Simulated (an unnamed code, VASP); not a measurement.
## One calculation of KSbF3, two programs

INCAR

```
SYSTEM = KSbF3
ALGO = Normal
EDIFF = 1E-7
EDIFFG = -0.05
ENCUT = 600
GGA = PE
IBRION = 2
ISIF = 3
ISMEAR = 0
LASPH = .True.
LCHARG = .False.
LREAL = .False.
LWAVE = .False.
NELM = 100
NSW = 100
PREC = Accurate
SIGMA = 0.1
```

Contents of KPOINTS:

```
k-points
0
Gamma
  6 6 6
  0 0 0
```

File POSCAR:

```
KSbF3
1.0
    4.0432064516      0.0000000000      0.0000000000
    0.0000000000      4.0432064516      0.0000000000
    0.0000000000      0.0000000000      4.0432064516
K Sb F
1 1 3
Direct
    0.0000000000      0.0000000000      0.0000000000
    0.5000000000      0.5000000000      0.5000000000
    0.5000000000      0.5000000000      0.0000000000
    0.0000000000      0.5000000000      0.5000000000
    0.5000000000      0.0000000000      0.5000000000
```

Input for the unnamed code:

```yaml
crystal:
  lattice:
    - [4.0432064516, 0.0, 0.0]
    - [0.0, 4.0432064516, 0.0]
    - [0.0, 0.0, 4.0432064516]
  atoms:
    - { symbol: K, position: [0.0, 0.0, 0.0] }
    - { symbol: Sb, position: [0.5, 0.5, 0.5] }
    - { symbol: F, position: [0.5, 0.5, 0.0] }
    - { symbol: F, position: [0.0, 0.5, 0.5] }
    - { symbol: F, position: [0.5, 0.0, 0.5] }
basis:
  ecutwfc: 420
kpoints:
  mp_grid: { grid: [6, 6, 6] }
hamiltonian:
  xc: pbe
scf:
  occupations: { method: gaussian, width: 0.1 }
output:
  forces: true
  stress: true
  eigenvalues: true
relax:
  adjacent_minimum: "off"
  f_tol: 0.05
  max_steps: 80
  cell: { stress_tol: 0.5 }
```

Alike in both runs: task relaxation of cell and atoms; functional PBE; k mesh 6 × 6 × 6; occupations gaussian, width 0.1 eV; no spin polarisation.

|  | VASP | unnamed code |
| --- | --- | --- |
| version | VASP 6.6.1 | unnamed code |
| potentials or method | VASP PAW PBE potentials, release 64 (K_sv, Sb, F) | scalar-relativistic, plane waves, PAW |
| plane-wave cutoff (eV) | 600 | 420 |
| valence electrons in the cell | 35 | 45 |

|  | VASP | unnamed code | unnamed code less VASP |
| --- | --- | --- | --- |
| gap on the k mesh at the Fermi level, each at its own relaxed structure (eV) | none | none | - |
| relaxed volume (Å³/atom) | 20.38 | 21.11 | +0.736 |
| relaxed length of the cell vector where the two differ most in proportion (Å) | 4.671 | 4.726 | +0.0555 |

A gap of «none» marks a metal or a gap that the smearing closes. VASP's potentials hold 35 valence electrons a cell and the unnamed code's 45, so a difference there can come from the potentials and not from the codes.

Neither program's run includes spin-orbit coupling. Noted on VASP's run: the volume moved by over 15 %.
